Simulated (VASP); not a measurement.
## MgBP2: single point with PBE

Crystal: MgBP2.

```
P B Mg
1.0
     0.00000    5.38844    0.00000
     5.38844    0.00000    0.00000
     2.69422    2.69422   -4.74868
P B Mg
4 2 2
Direct
  0.66790 0.12500 0.25000
  0.87500 0.91790 0.75000
  0.08210 0.62500 0.25000
  0.37500 0.33210 0.75000
  0.00000 0.00000 0.00000
  0.75000 0.25000 0.50000
  0.25000 0.75000 0.50000
  0.50000 0.50000 0.00000
```

| Property | Result |
| --- | --- |
| Program | VASP 6.6.1 |
| Task | single point |
| Functional | PBE |
| Potentials or basis | VASP PAW PBE potentials, release 64 (P, B, Mg) |
| Cutoff | 600 eV |
| k mesh | 7 × 7 × 7 |
| Occupations | fermi-dirac, width 0.1 eV |
| Spin | no spin polarisation |

| Property | Result |
| --- | --- |
| Pressure | -0.1 GPa |
| Largest force | 2.681 eV/Å |
| Band gap on the k mesh | zero (bands 15 and 16 overlap by 0.91 eV) |

Forces on the atoms (eV/Å):
```
P    0.000  2.681  0.000
P    2.681  0.000  0.000
P    0.000 -2.681  0.000
P   -2.681  0.000  0.000
B    0.000  0.000  0.000
B    0.000  0.000  0.000
Mg   0.000  0.000  0.000
Mg   0.000  0.000  0.000
```

Stress tensor (GPa, compression positive):
```
 0.61  0.00  0.00
 0.00  0.61  0.00
 0.00  0.00 -1.65
```

Levels at points of the mesh, in eV from the Fermi level:
```tsv
k point	band 12	band 13	band 14	band 15	band 16	band 17	band 18	band 19
(0.00, 0.00, 0.00)	-1.73	-1.73	0.55	0.55	0.91	1.82	2.92	4.22
```

Run time: 3.1 min on 1 thread of Intel Xeon 8481C (shared host), peak memory 0.41 GiB.

Caveat: forces of over 1 eV/Å act on the atoms, so gaps and moduli don't describe the material at rest.
